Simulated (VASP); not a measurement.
# Bi2Te3 (R3m) in VASP: electric field gradients with LDA

Aim: the electric field gradients of Bi2Te3 with LDA.

All numbers are computed with VASP 6.6.1; they aren't measurements. Logs are shortened: lines on timing, memory, paths and dates and some standing lists are left out, and cuts for length are marked.

## Step 1: The cell of the first run

It takes space group R3m (No. 160, trigonal). The conventional cell has a = 4.417 Å, b = 4.417 Å, c = 29.243 Å, α = 90.00°, β = 90.00°, γ = 120.00°. Within 4.0 Å of Bi (site symmetry 3m) lie 3 Te at 3.01 Å and 3 Bi at 3.40 Å. Bi (site symmetry 3m) has 9 Te at 3.25 to 4.61 Å and 9 Bi at 3.40 to 4.42 Å within 4.7 Å. Te (site symmetry 3m) has 6 Te at 3.03 to 3.41 Å within 4.0 Å. Te (site symmetry 3m) has 3 Bi at 3.01 Å and 3 Te at 3.41 Å within 4.0 Å. Te (site symmetry 3m) has 3 Te at 3.03 Å and 3 Bi at 3.25 Å within 4.0 Å.

## Step 2: Electric field gradients, LDA (zz strain of -2 %)

File INCAR:

```
SYSTEM = Bi2Te3
ALGO = Normal ; EDIFF = 1E-8
ENCUT = 520 ; ISIF = 2
ISMEAR = -1 ; LASPH = .True.
LCHARG = .False. ; LEFG = .True.
LREAL = .False. ; LWAVE = .False.
NBANDS = 32 ; NELM = 60
PREC = Accurate ; SIGMA = 0.08
```

File KPOINTS:

```
k-points
0
Gamma
  8 8 8
  0 0 0
```

File POSCAR:

```
Bi2Te3
1.0
    2.2085012539      1.2750787934      9.7477366000
   -2.2085012539      1.2750787934      9.7477366000
    0.0000000000     -2.5501575869      9.7477366000
Bi Te
2 3
Direct
    0.8120000000      0.8120000000      0.8120000000
    0.4020000000      0.4020000000      0.4020000000
    0.6110000000      0.6110000000      0.6110000000
    0.2000000000      0.2000000000      0.2000000000
    0.0000000000      0.0000000000      0.0000000000
```

Potentials or basis: VASP PAW LDA potentials, release 64 (Bi_d, Te).

Command:

```console
cat potpaw_LDA.64/Bi_d/POTCAR potpaw_LDA.64/Te/POTCAR > POTCAR
mpirun -np 1 vasp_std > vasp.out
```

OUTCAR:

```text
SYSTEM = Bi2Te3
   EDIFF = 1E-8
   ENCUT = 520
   ISIF = 2
   ISMEAR = -1
   LASPH = .True.
   LREAL = .False.
   NELM = 60
   PREC = Accurate

 ion  position               nearest neighbor table
   1  0.812  0.812  0.812-   4 3.01   4 3.01   4 3.01   2 3.40   2 3.40   2 3.40
   2  0.402  0.402  0.402-   5 3.25   5 3.25   5 3.25   1 3.40   1 3.40   1 3.40
   3  0.611  0.611  0.611-   5 3.03   5 3.03   5 3.03   4 3.41   4 3.41   4 3.41
   4  0.200  0.200  0.200-   1 3.01   1 3.01   1 3.01   3 3.41   3 3.41   3 3.41
   5  0.000  0.000  0.000-   3 3.03   3 3.03   3 3.03   2 3.25   2 3.25   2 3.25

  LATTYP: Found a trigonal (rhomboedric) cell.
 ALAT       =    10.0757963725
 COS(alpha) =     0.9039125801

  Lattice vectors:

 A1 = (   2.2085012539,   1.2750787934,   9.7477366000)
 A2 = (  -2.2085012539,   1.2750787934,   9.7477366000)
 A3 = (   0.0000000000,  -2.5501575869,   9.7477366000)

Analysis of symmetry for initial positions (statically):
=====================================================================
 Subroutine PRICEL returns:
 Original cell was already a primitive cell.

 Routine SETGRP: Setting up the symmetry group for a
 trigonal (rhombohedral) supercell.

 Subroutine GETGRP returns: Found  6 space group operations
 (whereof  6 operations were pure point group operations)
 out of a pool of 12 trial point group operations.

The static configuration has the point symmetry C_3v.

Analysis of symmetry for dynamics (positions and initial velocities):
=====================================================================
 Subroutine PRICEL returns:
 Original cell was already a primitive cell.

 Routine SETGRP: Setting up the symmetry group for a
 trigonal (rhombohedral) supercell.

 Subroutine GETGRP returns: Found  6 space group operations
 (whereof  6 operations were pure point group operations)
 out of a pool of 12 trial point group operations.

The dynamic configuration has the point symmetry C_3v.

 Subroutine INISYM returns: Found  6 space group operations
 (whereof  6 operations are pure point group operations),
 and found     1 'primitive' translations

----------------------------------------------------------------------------------------

[... 149 lines left out ...]
 cond. band min:       6.5489210016   @ k =  -0.1250   0.1250   0.0000
 fundamental gap:      0.0818788637
 Fermi energy:         6.5075116994

 k-point     1 :       0.0000    0.0000    0.0000
  band No.  band energies     occupation
      1     -16.5661      2.00000
      2     -16.5661      2.00000
      3     -16.5324      2.00000
      4     -16.5324      2.00000
      5     -16.5258      2.00000
      6     -16.0011      2.00000
[... 829 lines left out ...]
     31      10.1851      0.00000
     32      11.5103      0.00000

 [... further k-points ...]

------------------------ aborting loop because EDIFF is reached ----------------------------------------

  FORCE on cell =-STRESS in cart. coord.  units (eV):
  Direction    XX          YY          ZZ          XY          YZ          ZX
  --------------------------------------------------------------------------------------
  -------------------------------------------------------------------------------------
  Total       -0.5971513     -0.5971513     -1.2646422      0.0000000      0.0000000      0.0000000
  in kB       -5.8090518     -5.8090518    -12.3023636      0.0000000      0.0000000      0.0000000
  external PRESSURE =      -7.9734890 kB  Pullay stress =       0.0000000 kB

 VOLUME and BASIS-vectors are now :
 -----------------------------------------------------------------------------
  energy-cutoff  :      520.00
  volume of cell :      164.70
      direct lattice vectors                 reciprocal lattice vectors
     2.208501254  1.275078793  9.747736600     0.226397879  0.130710876  0.034195973
    -2.208501254  1.275078793  9.747736600    -0.226397879  0.130710876  0.034195973
     0.000000000 -2.550157587  9.747736600     0.000000000 -0.261421753  0.034195973

 POSITION                                       TOTAL-FORCE (eV/Angst)
 -----------------------------------------------------------------------------------
      0.00000     -0.00000     23.74549         0.000000      0.000000     -0.872948
      0.00000     -0.00000     11.75577         0.000000      0.000000     -0.378127
      0.00000     -0.00000     17.86760         0.000000      0.000000     -0.743353
      0.00000     -0.00000      5.84864         0.000000     -0.000000      0.811378
      0.00000      0.00000      0.00000         0.000000     -0.000000      1.183050
 -----------------------------------------------------------------------------------
    total drift:                               -0.000000     -0.000000     -0.000824

  FREE ENERGIE OF THE ION-ELECTRON SYSTEM (eV)
  ---------------------------------------------------
  free  energy   TOTEN  =       -20.2980488211 eV

  energy  without entropy=      -20.2621049541  energy(sigma->0) =      -20.28007689

 Electric field gradients (V/A^2)
---------------------------------------------------------------------
 ion       V_xx      V_yy      V_zz      V_xy      V_xz      V_yz
---------------------------------------------------------------------
   1      30.891    30.891   -61.782    -0.000    -0.000     0.000
   2       7.313     7.313   -14.625     0.000     0.000     0.000
   3       4.363     4.363    -8.726    -0.000    -0.000     0.000
   4      -0.618    -0.618     1.236    -0.000    -0.000     0.000
   5      -2.256    -2.256     4.512     0.000    -0.000     0.000
---------------------------------------------------------------------

 Electric field gradients after diagonalization (V/A^2)
 (convention: |V_zz| > |V_xx| > |V_yy|)
----------------------------------------------------------------------
 ion       V_xx      V_yy      V_zz     asymmetry (V_yy - V_xx)/ V_zz
----------------------------------------------------------------------
   1      30.891    30.891   -61.782       0.000
   2       7.313     7.313   -14.625       0.000
   3       4.363     4.363    -8.726       0.000
   4      -0.618    -0.618     1.236       0.000
   5      -2.256    -2.256     4.512       0.000
----------------------------------------------------------------------

           NMR quadrupolar parameters

 Cq : quadrupolar parameter    Cq=e*Q*V_zz/h
 eta: asymmetry parameters     (V_yy - V_xx)/ V_zz
 Q  : nuclear electric quadrupole moment in mb (millibarn)
----------------------------------------------------------------------
 ion       Cq(MHz)       eta       Q (mb)
----------------------------------------------------------------------
   1      -0.149       0.000       1.000
   2      -0.035       0.000       1.000
   3      -0.021       0.000       1.000
   4       0.003       0.000       1.000
   5       0.011       0.000       1.000
----------------------------------------------------------------------
```

Run time: 22 min. Hardware: 1 thread of Intel Xeon Platinum 8559C (Emerald Rapids), shared host; peak memory 0.83 GiB.

What came out:

| Quantity | Value |
| --- | --- |
| Free energy | -20.2980 eV |
| Pressure | -0.8 GPa |
| Largest force | 1.183 eV/Å |
| Band gap on the k mesh | zero (bands 24 and 25 overlap by 0.20 eV) |
| Largest electric field gradient by atom | Bi -61.8, -14.6; Te -8.7, +1.2, +4.5 V/Å² |

Forces in eV/Å, atoms in the order of the input:
```
Bi   0.000  0.000 -0.873
Bi   0.000  0.000 -0.378
Te   0.000  0.000 -0.743
Te   0.000  0.000  0.811
Te   0.000  0.000  1.183
```

Stress tensor (GPa, compression positive):
```
-0.58  0.00  0.00
 0.00 -0.58  0.00
 0.00  0.00 -1.23
```

Levels at points of the mesh, in eV from the Fermi level:
```
           k point  band 21  band 22  band 23  band 24  band 25  band 26  band 27  band 28
(0.00, 0.00, 0.00)    -2.19    -0.55    -0.54    -0.54    -0.14     0.19     0.19     2.14
(0.50, 0.00, 0.00)    -3.30    -2.21    -0.34    -0.26    -0.15     0.43     2.61     2.73
(0.50, 0.50, 0.00)    -2.30    -1.89    -1.17    -0.39     0.45     1.10     1.80     2.47
(0.50, 0.50, 0.50)    -1.90    -0.92    -0.81    -0.81     0.36     0.83     0.83     1.59
```

Electric field gradients, principal values (V/Å²):
```csv
atom,least,middle,greatest (by size)
1 Bi,30.891,30.891,-61.782
2 Bi,7.313,7.313,-14.625
3 Te,4.363,4.363,-8.726
4 Te,-0.618,-0.618,1.236
5 Te,-2.256,-2.256,4.512
```

Caveat: the cell differs from its parent crystal (zz strain of -2 %); without QUAD_EFG the Cq values of the log hold for a quadrupole moment of 1 mb, not for the nuclei; spin-orbit coupling is left out, which moves the levels of the heavy elements; forces of over 1 eV/Å act on the atoms, so gaps and moduli don't describe the material at rest.

The gap in the log of VASP goes by the Fermi energy; the results here count the filled bands.